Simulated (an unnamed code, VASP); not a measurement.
**Two plane-wave programs on ZnS**

```
Zn S
1.0
     3.81100    0.00000    0.00000
    -1.90550    3.30042    0.00000
     0.00000    0.00000    6.23400
Zn S
2 2
Direct
  0.43173 0.66667 0.00000
  0.76507 0.33333 0.50000
  0.33333 0.66667 0.38500
  0.66667 0.33333 0.88500
```

Change from the starting cell: all Zn atoms moved +0.375 Å, as atom 1 along Cartesian [1 0 0].

Alike in both runs: task single point; functional r2SCAN; k mesh 6 × 6 × 4; occupations gaussian, width 0.05 eV; no spin polarisation.

|  | VASP | unnamed code |
| --- | --- | --- |
| version | VASP 6.6.1 | unnamed code |
| potentials or method | VASP PAW PBE potentials, release 64 (Zn, S) | scalar-relativistic, plane waves, PAW |
| plane-wave cutoff (eV) | 520 | 500 |
| valence electrons in the cell | 36 | 36 |

VASP gave:

| Quantity | Value |
| --- | --- |
| gap on the k mesh at the Fermi level (eV) | 2.76 |
| least direct gap on the mesh (eV) | 2.76 |
| pressure (GPa) | 6.2 |
| traceless stress, the component that is largest in VASP (GPa) | -7.38 |
| rms of the force components (eV/Å) | 2.217 |

Q: Estimate the unnamed code's values.

A: gap on the k mesh at the Fermi level (eV): 2.76; least direct gap on the mesh (eV): 2.76; pressure (GPa): 6.0; traceless stress, the component that is largest in VASP (GPa): -7.26; rms of the force components (eV/Å): 2.189.

VASP's potentials were made for PBE, not for r2SCAN. Atom by atom the forces differ by 0.029 eV/Å (rms over components). With one functional, cell and mesh, what is left measures potentials, basis and numerics.

Run times:

- unnamed code: 17 s of wall time on 1 thread of an Arm Neoverse V2, started by `dft run input.yaml --threads 1 --pin off --max-ram 2560MiB --backend cpu --events-out ev --progress --plain --runs-dir out`.

Each time is that of a single run on a host shared with other jobs, which can slow it. A time includes anything else that the run computed. The unnamed code was a development build. These times show the scale of the cost.
